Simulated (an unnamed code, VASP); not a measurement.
## Li2O in VASP and in the unnamed code

File INCAR:

```
PREC     = Accurate       # precision mode
ENCUT    = 750            # plane-wave cutoff, eV
EDIFF    = 1E-6           # SCF threshold, eV
ISMEAR   = 0              # smearing method
SIGMA    = 0.05           # smearing width, eV
LREAL    = False          # projectors in reciprocal space
LASPH    = True           # aspherical terms in the spheres
NELM     = 120            # most SCF steps
ALGO     = Normal         # electronic algorithm
ISIF     = 2              # what is computed and relaxed
LWAVE    = False          # write WAVECAR
LCHARG   = False          # write CHGCAR
GGA      = PE             # functional
NBANDS   = 13             # bands
GGA_COMPAT= False
```

KPOINTS

```
Automatic mesh
0
Gamma
  8 8 8
```

Contents of POSCAR:

```
Li2O
1.0
    0.0000000000      2.3239343750      2.3239343750
    2.3095000000      0.0144343750      2.3095000000
    2.3095000000      2.3095000000      0.0144343750
Li O
2 1
Direct
    0.2500000000      0.2500000000      0.2500000000
    0.7500000000      0.7500000000      0.7500000000
    0.0000000000      0.0000000000      0.0000000000
```

Input for the unnamed code:

```yaml
crystal:
  lattice:
    - [0.0, 2.323934375, 2.323934375]
    - [2.3095, 0.014434375, 2.3095]
    - [2.3095, 2.3095, 0.014434375]
  atoms:
    - { symbol: Li, position: [0.25, 0.25, 0.25] }
    - { symbol: Li, position: [0.75, 0.75, 0.75] }
    - { symbol: O, position: [0.0, 0.0, 0.0] }
basis:
  ecutwfc: 420
kpoints:
  mp_grid: { grid: [8, 8, 8] }
hamiltonian:
  xc: pbe
scf:
  occupations: { method: gaussian, width: 0.05 }
output:
  forces: true
  stress: true
  eigenvalues: true
```

Change from the starting cell: strain +0.0125 x Voigt [0, 0, 0, 1, 0, 0], atoms carried along.

Alike in both runs: task single point; functional PBE; k mesh 8 × 8 × 8; occupations gaussian, width 0.05 eV; no spin polarisation.

|  | VASP | unnamed code |
| --- | --- | --- |
| version | VASP 6.6.1 | unnamed code |
| potentials or method | VASP PAW PBE potentials, release 64 (Li_sv, O), cutoff 750 eV | scalar-relativistic, plane waves, PAW |
| valence electrons in the cell | 12 | 12 |

```tsv
	VASP	unnamed code	unnamed code less VASP
gap on the k mesh at the Fermi level (eV)	4.96	4.98	+0.013
least direct gap on the mesh (eV)	5.25	5.25	0.000
pressure (GPa)	0.1	0.4	+0.33
traceless stress, the component that is largest in VASP (GPa)	-0.71	-0.70	+0.011
```

Run times:

|  | VASP | unnamed code |
| --- | --- | --- |
| wall time | not given | 2 s |
| run on | 1 core | 1 thread |
| processor | Intel Xeon Platinum 8488C (Sapphire Rapids) | Arm Neoverse V1 |
| launch command | `mpirun -np 1 vasp_std > vasp.out` | `dft run input.yaml --threads 1 --pin off --max-ram 2560MiB --backend cpu --events-out ev --progress --plain --runs-dir out` |

Each run was timed once on a shared host, so it is rough. A time includes anything else that the run computed. The unnamed code was a development build.
